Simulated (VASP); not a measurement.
The system is ZrO2.

```
Zr O
1.0
    -2.00695    2.00695    5.34753
     2.00695   -2.00695    5.34753
     2.00695    2.00695   -5.34753
Zr O
2 4
Direct
  0.75000 0.25000 0.50000
  0.00000 0.00000 0.00000
  0.54863 0.04863 0.50000
  0.79863 0.79863 0.00000
  0.20137 0.20137 0.00000
  0.95137 0.45137 0.50000
```

Program: VASP 6.6.1. Alike in all runs: task single point; no spin polarisation; cell as given; k mesh 6 × 6 × 6; cutoff (eV) 600.

**Question.** Order these runs on this cell by their pressure, lowest first.
A. level PBEsol; potentials or basis VASP PAW PBE potentials, release 64 (Zr_sv, O); smearing tetrahedron
B. level PBEsol+D3(BJ); potentials or basis VASP PAW PBE potentials, release 64 (Zr_sv, O); smearing gaussian 0.01 eV
C. level LDA; potentials or basis VASP PAW LDA potentials, release 64 (Zr_sv, O); smearing gaussian 0.01 eV

**Answer.** C (-5.8 GPa), B (-4.1 GPa), A (-2.0 GPa).

Caveats: the cell stands under tension (at least some runs); the PAW data sets were made with another functional, which shifts forces and pressure a little (at least some runs).

Wall times with 6 atoms in the input: LDA single point, 4.2 min; PBEsol+D3(BJ) single point, 4.5 min; PBEsol single point, 4.8 min. They ran on one MPI rank of Intel Xeon 8259CL. Launch command: `mpirun -np 1 vasp_std > vasp.out`. The times give a sense of scale, and aren't a controlled comparison. The hosts were shared, so the times are rough.
